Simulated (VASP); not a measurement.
**Ga: relaxation of cell and atoms with PBEsol**

The system is Ga.

```
Ga
1.0
     2.73774    0.00000    0.00000
     0.00000    2.73774    0.00000
     0.00000    0.00000    2.73774
Ga
1
Direct
  0.00000 0.00000 0.00000
```

This isn't the form of Ga at room conditions, which is orthorhombic.

```
Program                : VASP 6.6.1
Task                   : relaxation of cell and atoms
Functional             : PBEsol
Potentials or basis    : VASP PAW PBE potentials, release 64 (Ga_d)
Cutoff                 : 500 eV
k mesh                 : 15 × 15 × 15
Occupations            : fermi-dirac, width 0.1 eV
Spin                   : no spin polarisation
Dipole correction      : no
Further INCAR settings : ALGO = Normal; EDIFF = 1e-07; IBRION = 2; EDIFFG = -0.005; NSW = 60; ISIF = 3
```

* Relaxed volume: 18.86 Å³/atom
* Relaxed cell: a = 2.662 Å, b = 2.662 Å, c = 2.662 Å, α = 90.00°, β = 90.00°, γ = 90.00°
* Space group after relaxing (to 0.1 Å): Pm-3m (No. 221)
* Energy gained by relaxing: 21.2 meV/atom
* Ionic steps: 6
* Pressure after relaxing: 0.0 GPa
* Band gap on the k mesh: zero (an odd number of electrons rules out a gap without spin polarisation)

The path:
```tsv
step	energy change (eV)	largest force (eV/Å)	pressure (GPa)	volume (Å³)
1	0.0000	0.0000	-3.79	20.52
2	-0.0206	0.0000	-0.65	19.11
3	-0.0212	0.0000	-0.12	18.89
4	-0.0212	0.0000	0.10	18.84
5	-0.0212	0.0000	-0.08	18.88
6	-0.0212	0.0000	0.02	18.86
```

Final structure:
```xyz
1
Lattice="2.6618 0.0000 0.0000 0.0000 2.6618 0.0000 0.0000 0.0000 2.6618" Properties=species:S:1:pos:R:3 pbc="T T T"
Ga    0.0000    0.0000    0.0000
```

Levels at points of the mesh, in eV from the Fermi level:
```csv
k point,band 3,band 4,band 5,band 6,band 7,band 8,band 9,band 10
"(0.00, 0.00, 0.00)",-14.50,-14.50,-14.50,-10.95,9.41,9.41,9.41,12.34
```

It took 100 s on 1 thread of Intel Xeon 8481C, with other jobs on the host, peak memory 0.14 GiB.

Caveat: the PAW data sets were made with another functional, which shifts forces and pressure a little.
